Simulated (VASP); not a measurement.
## Zr: electric field gradients with LDA

Zr:

```
Zr
1.0
     3.29664    0.00000    0.00000
    -1.64832    2.85497    0.00000
     0.00000    0.00000    5.14700
Zr
2
Direct
  0.33333 0.66667 0.25000
  0.66667 0.33333 0.75000
```

This cell differs from its parent crystal: equal xx and yy strain of +2 %.

| Property | Result |
| --- | --- |
| Program | VASP 6.6.1 |
| Task | electric field gradients |
| Functional | LDA |
| Potentials or basis | VASP PAW LDA potentials, release 64 (Zr_sv) |
| Cutoff | 400 eV |
| k mesh | 13 × 13 × 7 |
| Occupations | fermi-dirac, width 0.03 eV |
| Spin | no spin polarisation |
| Dipole correction | no |
| Further INCAR settings | ALGO = Normal; EDIFF = 1e-08; NBANDS = 19 |

```
Pressure                                : -9.2 GPa
Band gap on the k mesh                  : zero (bands 12 and 13 overlap by 1.15 eV)
Largest electric field gradient by atom : Zr +46.4 V/Å²
```

Stress tensor (GPa, compression positive):
```
-9.85  0.00  0.00
 0.00 -9.85  0.00
 0.00  0.00 -7.93
```

Levels at points of the mesh, in eV from the Fermi level:
| k point | band 10 | band 11 | band 12 | band 13 | band 14 | band 15 |
| --- | --- | --- | --- | --- | --- | --- |
| (0.00, 0.00, 0.00) | -2.95 | 0.76 | 0.76 | 1.09 | 1.24 | 1.45 |

Electric field gradients, principal values (V/Å²):
```
atom    least   middle  greatest (by size)
1 Zr  -23.216  -23.216              46.432
2 Zr  -23.216  -23.216              46.432
```

It took 22 s on 1 thread of Intel Xeon 8481C, with other jobs on the host, peak memory 0.16 GiB.

Caveat: the cell differs from its parent crystal (equal xx and yy strain of +2 %); the cell stands under tension; without QUAD_EFG the Cq values of the log hold for a quadrupole moment of 1 mb, not for the nuclei.
